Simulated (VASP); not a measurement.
Wanted: the native input for a VASP 6.6.1 run.

- Task: single point
- Functional: HSE06
- Potentials or basis: VASP PAW PBE potentials, release 64 (Si, C)
- Cutoff: 520 eV
- k mesh: 6 × 6 × 2
- Occupations: gaussian, width 0.01 eV
- Spin: no spin polarisation
- Dipole correction: no
- Grid for exact exchange (PRECFOCK): Fast
- Further INCAR settings: ALGO = Normal; EDIFF = 1e-07; NBANDS = 36
- Share of exact exchange: 0.25
- Screening parameter: 0.2079 1/Å

Crystal: SiC.

```
Si C
1.0
     3.09500    0.00000    0.00000
    -1.54750    2.68035    0.00000
     0.00000    0.00000   15.17000
Si C
6 6
Direct
  0.66667 0.33333 0.45830
  0.33333 0.66667 0.95830
  0.66667 0.33333 0.79170
  0.33333 0.66667 0.29170
  0.00000 0.00000 0.62500
  0.00000 0.00000 0.12500
  0.66667 0.33333 0.33330
  0.33333 0.66667 0.83330
  0.66667 0.33333 0.66670
  0.33333 0.66667 0.16670
  0.00000 0.00000 0.50000
  0.00000 0.00000 0.00000
```

One way to write it, as run:

POSCAR

```
SiC
1.0
    3.0950000000      0.0000000000      0.0000000000
   -1.5475000000      2.6803486247      0.0000000000
    0.0000000000      0.0000000000     15.1700000000
Si C
6 6
Direct
    0.6666666667      0.3333333333      0.4583000000
    0.3333333333      0.6666666667      0.9583000000
    0.6666666667      0.3333333333      0.7917000000
    0.3333333333      0.6666666667      0.2917000000
    0.0000000000      0.0000000000      0.6250000000
    0.0000000000      0.0000000000      0.1250000000
    0.6666666667      0.3333333333      0.3333000000
    0.3333333333      0.6666666667      0.8333000000
    0.6666666667      0.3333333333      0.6667000000
    0.3333333333      0.6666666667      0.1667000000
    0.0000000000      0.0000000000      0.5000000000
    0.0000000000      0.0000000000      0.0000000000
```

INCAR.step1

```
  PREC = Accurate
  ENCUT = 520
  EDIFF = 1E-5
  ISMEAR = 0
  SIGMA = 0.01
  LREAL = F
  LASPH = T
  NELM = 100
  ALGO = Normal
  ISIF = 2
  LWAVE = T
  LCHARG = F
  GGA = PE
  NBANDS = 36
  KPAR = 4
```

INCAR.step2

```
  PREC = Accurate
  ENCUT = 520
  EDIFF = 1E-7
  ISMEAR = 0
  SIGMA = 0.01
  LREAL = F
  LASPH = T
  NELM = 100
  ALGO = Normal
  ISIF = 2
  LWAVE = F
  LCHARG = F
  GGA = PE
  LHFCALC = T
  HFSCREEN = 0.2079
  PRECFOCK = Fast
  ISTART = 1
  NBANDS = 36
  KPAR = 4
```

KPOINTS

```
Automatic mesh
0
Gamma
  6 6 2
```

Potentials or basis: VASP PAW PBE potentials, release 64 (Si, C).

The run is started by

```bash
$ cat potpaw_PBE.64/Si/POTCAR potpaw_PBE.64/C/POTCAR > POTCAR
$ cp INCAR.step1 INCAR
$ mpirun -np 4 vasp_std > vasp.out
$ cp INCAR.step2 INCAR
$ mpirun -np 4 vasp_std > vasp.out
```

It gave:

```yaml
Pressure: -4.8 GPa
Largest_force: 0.161 eV/Å
Band_gap_on_the_k_mesh: 2.91 eV (least direct gap 4.12 eV)
```

Caveat: the cell stands under tension; the PAW data sets were made with another functional, which shifts forces and pressure a little.

Wall time 16 min on 4 MPI ranks on Intel(R) Xeon(R) 6975P-C (Granite Rapids) (shared host), peak memory 0.39 GiB a rank.
